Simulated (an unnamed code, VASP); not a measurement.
# One calculation of MoS2, two programs

```
S Mo
1.0
     3.11677    0.00000    0.00000
    -1.55838    2.69920    0.00000
     0.00000    0.00000   30.04000
S Mo
2 1
Direct
  0.66667 0.33333 0.23289
  0.66667 0.33333 0.33702
  0.33333 0.66667 0.28495
```

Alike in both runs: functional PBEsol; dispersion D3(BJ); k mesh 12 × 12 × 1; occupations gaussian, width 0.03 eV; no spin polarisation.

The unnamed code relaxed the structure, and its values are those at the end. VASP's run is a single point on that final structure, the one shown.

```csv
,VASP,unnamed code
version,VASP 6.6.1,unnamed code
potentials or method,"VASP PAW PBE potentials, release 64 (S, Mo_sv)","scalar-relativistic, plane waves, PAW"
plane-wave cutoff (eV),400,420
valence electrons in the cell,26,26
```

|  | VASP | unnamed code | unnamed code less VASP |
| --- | --- | --- | --- |
| gap on the k mesh at the Fermi level (eV) | 1.90 | 1.90 | -0.005 |
| least direct gap on the mesh (eV) | 1.90 | 1.90 | -0.005 |

VASP's potentials were made for PBE, not for PBEsol. The unnamed code's warnings: slab cell height set, structure snapped to symmetry.

Run times:

- unnamed code: 26 s of wall time on 2 threads of an Intel Xeon Platinum 8375C (Ice Lake), started by `dft run input.yaml --threads 2 --pin off --max-ram 5120MiB --backend cpu --events-out ev --progress --plain --runs-dir out`.

Each run was timed once on a host shared with other jobs, which can slow it. The unnamed code's time covers its whole relaxation, of 5 steps. The unnamed code was a development build. These times show the scale of the cost.
